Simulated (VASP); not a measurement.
# BN in VASP: notebook

Runs on BN. Level: LDA. Tasks: single point, relaxation of cell and atoms.

Everything below comes from runs of VASP 6.6.1. Logs are shortened: lines on timing, memory, paths and dates and some standing lists are left out, and cuts for length are marked.

### Step 1. The cell of the first run

The typed cell holds 4 atoms: a = 2.488 Å, b = 2.493 Å, c = 6.451 Å, α = 91.09°, β = 89.13°, γ = 119.38°.

### Step 2. Single point, LDA

Input file INCAR:

```
  ALGO = Normal
  EDIFF = 1E-7
  ENCUT = 520
  ISIF = 2
  ISMEAR = 0
  LASPH = True
  LCHARG = True
  LELF = True
  LREAL = False
  LVHAR = True
  LWAVE = False
  NBANDS = 16
  NELM = 100
  PREC = Accurate
  SIGMA = 0.05
```

Input file KPOINTS:

```
k-points
0
Gamma
  12 12 4
```

Input file POSCAR:

```
BN
1.0
    2.4874705166      0.0119403210      0.0188291366
   -1.2333946370      2.1665242619     -0.0237088463
    0.0491608340     -0.0430943590      6.4507731278
B N
2 2
Direct
    0.3359159255      0.6670978489      0.2497603258
    0.6760233782      0.3424106221      0.7506237684
    0.3200074422      0.6567046683      0.7500768434
    0.6680532541      0.3337868607      0.2495390624
```

Potentials or basis: VASP PAW LDA potentials, release 64 (B, N).

Started as:

```sh
cat potpaw_LDA.64/B/POTCAR potpaw_LDA.64/N/POTCAR > POTCAR
mpirun -np 1 vasp_std > vasp.out
```

OUTCAR:

```text
EDIFF = 1E-7
   ENCUT = 520
   ISIF = 2
   ISMEAR = 0
   LASPH = True
   LREAL = False
   NELM = 100
   PREC = Accurate

 ion  position               nearest neighbor table
   1  0.336  0.667  0.250-   4 1.43   4 1.45   4 1.45
   2  0.676  0.342  0.751-   3 1.40   3 1.44   3 1.49
   3  0.320  0.657  0.750-   2 1.40   2 1.44   2 1.49
   4  0.668  0.334  0.250-   1 1.43   1 1.45   1 1.45

  LATTYP: Found a triclinic cell.
 ALAT       =     2.4931208991
 B/A-ratio  =     0.9977736891
 C/A-ratio  =     2.5875617957
 COS(alpha) =     0.0151570583
 COS(beta)  =     0.0190842977
 COS(gamma) =     0.4906000556

  Lattice vectors:

 A1 = (   1.2333946370,  -2.1665242619,   0.0237088463)
 A2 = (   2.4874705166,   0.0119403210,   0.0188291366)
 A3 = (   0.0491608340,  -0.0430943590,   6.4507731278)

Analysis of symmetry for initial positions (statically):
=====================================================================
 Subroutine PRICEL returns:
 Original cell was already a primitive cell.

 Routine SETGRP: Setting up the symmetry group for a
 triclinic supercell.

 Subroutine GETGRP returns: Found  1 space group operations
 (whereof  1 operations were pure point group operations)
 out of a pool of  2 trial point group operations.

The static configuration has the point symmetry C_1 .

Analysis of symmetry for dynamics (positions and initial velocities):
=====================================================================
 Subroutine PRICEL returns:
 Original cell was already a primitive cell.

 Routine SETGRP: Setting up the symmetry group for a
 triclinic supercell.

 Subroutine GETGRP returns: Found  1 space group operations
 (whereof  1 operations were pure point group operations)
 out of a pool of  2 trial point group operations.

The dynamic configuration has the point symmetry C_1 .

 Subroutine INISYM returns: Found  1 space group operations
 (whereof  1 operations are pure point group operations),
 and found     1 'primitive' translations

----------------------------------------------------------------------------------------

                                     Primitive cell

  volume of cell :      34.8557

  direct lattice vectors                    reciprocal lattice vectors
     2.487470517  0.011940321  0.018829137     0.400930847  0.228231769 -0.001530761
    -1.233394637  2.166524262 -0.023708846    -0.002233083  0.460331351  0.003092260
     0.049160834 -0.043094359  6.450773128    -0.001178483  0.001025694  0.155036011

  length of vectors
     2.487570437  2.493120899  6.451104391     0.461343287  0.460347153  0.155043883

  position of ions in fractional coordinates (direct lattice)
     0.335915925  0.667097849  0.249760326
     0.676023378  0.342410622  0.750623768
     0.320007442  0.656704668  0.750076843
     0.668053254  0.333786861  0.249539062

  ion indices of the primitive-cell ions
   primitive index   ion index
                 1           1
                 2           2
                 3           3
                 4           4

----------------------------------------------------------------------------------------

 KPOINTS: k-points

Automatic generation of k-mesh.
 Grid dimensions read from file:
 generate k-points for:   12   12    4

 Generating k-lattice:

  Cartesian coordinates                     Fractional coordinates (reciprocal lattice)
     0.033410904  0.019019314 -0.000127563     0.083333333 -0.000000000 -0.000000000
    -0.000186090  0.038360946  0.000257688    -0.000000000  0.083333333 -0.000000000
    -0.000294621  0.000256423  0.038759003     0.000000000  0.000000000  0.250000000

  Length of vectors
     0.038445274  0.038362263  0.038760971

  Shift w.r.t. Gamma in fractional coordinates (k-lattice)
     0.000000000  0.000000000  0.000000000

 Subroutine IBZKPT returns following result:
 ===========================================

 Found    292 irreducible k-points:

 Following reciprocal coordinates:
            Coordinates               Weight
  0.000000  0.000000  0.000000      1.000000
  0.083333  0.000000 -0.000000      2.000000
  0.166667 -0.000000 -0.000000      2.000000
  0.250000  0.000000 -0.000000      2.000000
  0.333333  0.000000 -0.000000      2.000000
  0.416667  0.000000  0.000000      2.000000
[... 16 lines left out ...]
  0.250000  0.166667  0.000000      2.000000
  0.333333  0.166667  0.000000      2.000000
 [... further k-points ...]
   k-points           NKPTS =    292   k-points in BZ     NKDIM =    292   number of bands    NBANDS=     16
   number of dos      NEDOS =    301   number of ions     NIONS =      4
   total plane-waves  NPLWV =  19200
   dimension x,y,z NGX =    20 NGY =   20 NGZ =   48
   dimension x,y,z NGXF=    40 NGYF=   40 NGZF=   96
   ions per type =               2   2
   NGX,Y,Z   is equivalent  to a cutoff of  13.37, 13.34, 12.37 a.u.
   NGXF,Y,Z  is equivalent  to a cutoff of  26.73, 26.67, 24.74 a.u.
 SYSTEM =  unknown system
   PREC   = accura    normal or accurate (medium, high low for compatibility)
   ISTART =      0    job   : 0-new  1-cont  2-samecut
   ICHARG =      2    charge: 1-file 2-atom 10-const
   ISPIN  =      1    spin polarized calculation?
   LNONCOLLINEAR =      F non collinear calculations
   LSORBIT =      F    spin-orbit coupling
   LASPH  =      T    aspherical Exc in radial PAW
   ENCUT  =  520.0 eV  38.22 Ry    6.18 a.u.   4.63  4.64 11.99*2*pi/ulx,y,z
   NELM   =    100;   NELMIN=  2; NELMDL= -5     # of ELM steps
   EDIFF  = 0.1E-06   stopping-criterion for ELM
   LREAL  =      F    real-space projection
   EDIFFG = 0.1E-05   stopping-criterion for IOM
   NSW    =      0    number of steps for IOM
   IBRION =     -1    ionic relax: 0-MD 1-quasi-New 2-CG
   NFREE  =      0    steps in history (QN), initial steepest desc. (CG)
   ISIF   =      2    stress and relaxation
   ISYM   =      2    0-nonsym 1-usesym 2-fastsym
   POTIM  = 0.5000    time-step for ionic-motion
   TEBEG  =    0.0;   TEEND  =   0.0 temperature during run
   PSTRESS=    0.0 pullay stress
   NELECT =      16.0000    total number of electrons
   NUPDOWN=      -1.0000    fix difference up-down
   EMIN   =  10.00;   EMAX   =-10.00  energy-range for DOS
   EFERMI =   0.00;   METHOD = LEGACY
   ISMEAR =     0;   SIGMA  =   0.05  broadening in eV -4-tet -1-fermi 0-gaus
   EFERMI_NEDOS =   21; number of points for ismear=-14 and -15
   IALGO  =     38    algorithm
   IMIX   =      4    mixing-type and parameters
     AMIX     =   0.40;   BMIX     =  1.00
     AMIX_MAG =   1.60;   BMIX_MAG =  1.00
  volume/ion in A,a.u.               =       8.71        58.80
  Fermi-wavevector in a.u.,A,eV,Ry     =   1.262865  2.386468 21.698939  1.594827
  Thomas-Fermi vector in A             =   2.396251
   LORBIT       =      0    0 simple, 1 ext, 2 COOP (PROOUT), +10 PAW based schemes
   GGA     = CA    functional components
   LHFCALC =     F    Hartree Fock is set to
   AEXX    =    0.0000 exact exchange contribution
   IVDW    =     0    specifies the selected vdW correction
   LEPSILON=     F    determine dielectric tensor
   LRPA    =     F    only Hartree local field effects (RPA)
 non-spin polarized calculation
 Gauss-broadening in eV      SIGMA  =   0.05
  energy-cutoff  :      520.00
  volume of cell :       34.86
 maximum number of plane-waves:       953
   NGX =  9   NGY =  9   NGZ = 23

 number of electron      16.0000002 magnetization

 Free energy of the ion-electron system (eV)
  ---------------------------------------------------
  ext. energy  EPLUGINS =         0.00000000
  ---------------------------------------------------
  free energy    TOTEN  =       -38.51181010 eV

  energy without entropy =      -38.51181010  energy(sigma->0) =      -38.51181010

 E-fermi :   2.7390     XC(G=0): -10.7166

 val. band max:        2.4647604814   @ k =   0.4167   0.3333  -0.0000
 cond. band min:       6.3655499124   @ k =   0.5000   0.0000  -0.0000
 fundamental gap:      3.9007894310
 Fermi energy:         2.7389907887

 k-point     1 :       0.0000    0.0000    0.0000
  band No.  band energies     occupation
      1     -15.2479      2.00000
      2     -14.8583      2.00000
      3      -4.0844      2.00000
      4      -1.5546      2.00000
      5       0.5015      2.00000
      6       1.0840      2.00000
[... 8 lines left out ...]
     15      15.1622      0.00000
     16      15.3899      0.00000

 k-point     2 :       0.0833    0.0000   -0.0000
  band No.  band energies     occupation
      1     -15.1123      2.00000
      2     -14.7287      2.00000
      3      -3.8947      2.00000
      4      -1.3862      2.00000
      5       0.0101      2.00000
      6       0.5732      2.00000
[... 8 lines left out ...]
     15      14.8554      0.00000
     16      15.6428      0.00000

 k-point     3 :       0.1667   -0.0000   -0.0000
  band No.  band energies     occupation
      1     -14.7125      2.00000
      2     -14.3474      2.00000
      3      -3.3317      2.00000
      4      -1.2616      2.00000
      5      -0.8910      2.00000
      6      -0.8352      2.00000
[... 8 lines left out ...]
     15      16.1965      0.00000
     16      16.6785      0.00000

 k-point     4 :       0.2500    0.0000   -0.0000
  band No.  band energies     occupation
      1     -14.0743      2.00000
      2     -13.7413      2.00000
      3      -2.9202      2.00000
      4      -2.6188      2.00000
      5      -2.4175      2.00000
      6      -0.5194      2.00000
[... 8 lines left out ...]
     15      17.9319      0.00000
     16      18.0165      0.00000
[... 324 lines left out ...]
 k-point    22 :       0.1667    0.1667    0.0000
  band No.  band energies     occupation
      1     -13.7088      2.00000
      2     -13.3946      2.00000
      3      -3.0953      2.00000
      4      -3.0070      2.00000
      5      -1.9186      2.00000
      6      -1.5168      2.00000
[... 8 lines left out ...]
     15      17.0880      0.00000
     16      17.8168      0.00000

 k-point    23 :       0.2500    0.1667    0.0000
  band No.  band energies     occupation
      1     -12.9308      2.00000
      2     -12.6691      2.00000
      3      -4.5027      2.00000
      4      -4.3602      2.00000
      5      -2.3772      2.00000
      6      -2.1642      2.00000
[... 8 lines left out ...]
     15      16.9050      0.00000
     16      19.0039      0.00000

 k-point    24 :       0.3333    0.1667    0.0000
  band No.  band energies     occupation
      1     -12.1547      2.00000
      2     -11.9754      2.00000
      3      -5.7135      2.00000
      4      -5.5776      2.00000
      5      -2.8775      2.00000
      6      -2.6333      2.00000
[... 8 lines left out ...]
     15      17.3096      0.00000
     16      20.7668      0.00000

 [... further k-points ...]

------------------------ aborting loop because EDIFF is reached ----------------------------------------

  FORCE on cell =-STRESS in cart. coord.  units (eV):
  Direction    XX          YY          ZZ          XY          YZ          ZX
  --------------------------------------------------------------------------------------
  -------------------------------------------------------------------------------------
  Total        0.6808375     -1.7258156      0.0021385     -0.3633473      0.0164016     -0.0178931
  in kB       31.2953580    -79.3287971      0.0983001    -16.7016113      0.7539170     -0.8224725
  external PRESSURE =     -15.9783796 kB  Pullay stress =       0.0000000 kB

 VOLUME and BASIS-vectors are now :
 -----------------------------------------------------------------------------
  energy-cutoff  :      520.00
  volume of cell :       34.86
      direct lattice vectors                 reciprocal lattice vectors
     2.487470517  0.011940321  0.018829137     0.400930847  0.228231769 -0.001530761
    -1.233394637  2.166524262 -0.023708846    -0.002233083  0.460331351  0.003092260
     0.049160834 -0.043094359  6.450773128    -0.001178483  0.001025694  0.155036011

 POSITION                                       TOTAL-FORCE (eV/Angst)
 -----------------------------------------------------------------------------------
      0.02506      1.43853      1.60166        -0.254575      0.112076     -0.017814
      1.29616      0.71757      4.84671        -1.414045     -1.749224     -0.045785
      0.02291      1.39426      4.82903         1.414370      1.752797      0.043445
      1.26234      0.72038      1.61439         0.254250     -0.115649      0.020154
 -----------------------------------------------------------------------------------
    total drift:                               -0.000143      0.000148      0.000023

  FREE ENERGIE OF THE ION-ELECTRON SYSTEM (eV)
  ---------------------------------------------------
  free  energy   TOTEN  =       -38.5118100968 eV

  energy  without entropy=      -38.5118100968  energy(sigma->0) =      -38.51181010
```

Run time: 62 s. Hardware: 1 thread of Intel Xeon 6975P-C (Granite Rapids), shared host; peak memory 0.23 GiB.

What came out:

- Free energy: -38.5118 eV
- Pressure: -1.6 GPa
- Largest force: 2.253 eV/Å
- Band gap on the k mesh: 3.90 eV (least direct gap 4.30 eV)

Forces in eV/Å, atoms in the order of the input:
```
B   -0.255  0.112 -0.018
B   -1.414 -1.749 -0.046
N    1.414  1.753  0.043
N    0.254 -0.116  0.020
```

Caveat: the stress differs along the axes, from -8 to 3 GPa; forces of over 1 eV/Å act on the atoms, so gaps and moduli don't describe the material at rest.

[end of part 1 of 2]
